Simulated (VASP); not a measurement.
A run of VASP 6.6.1:

The input INCAR:

```
SYSTEM = Si
PREC = Accurate
ENCUT = 500
EDIFF = 1E-7
ISMEAR = -1
SIGMA = 0.02
LREAL = .FALSE.
LASPH = .TRUE.
NELM = 120
ALGO = Normal
ISIF = 3
LWAVE = .FALSE.
LCHARG = .FALSE.
GGA = PE
IBRION = 2
NSW = 60
EDIFFG = -0.005
GGA_COMPAT = .FALSE.
NELMIN = 4
```

Contents of KPOINTS:

```
regular mesh
0
G
  10 10 10
  0 0 0
```

File POSCAR:

```
Si
1.0
    0.0000000000      2.7354715901      2.7354715901
    2.7354715901      0.0000000000      2.7354715901
    2.7354715901      2.7354715901      0.0000000000
Si
2
Direct
   -0.1250000000     -0.1250000000     -0.1250000000
    0.1250000000      0.1250000000      0.1250000000
```

Potentials or basis: VASP PAW PBE potentials, release 64 (Si).

Command:

```bash
$ cat potpaw_PBE.64/Si/POTCAR > POTCAR
$ mpirun -np 1 vasp_std > vasp.out
```

Hardware: 1 thread of Intel Xeon 8481C, on a shared host.

Estimate the wall time of this run.

Run time: 23 s on 1 thread of Intel Xeon 8481C (shared host), peak memory 0.15 GiB. Counts: scf iterations 23, k points 47, ion steps 3.
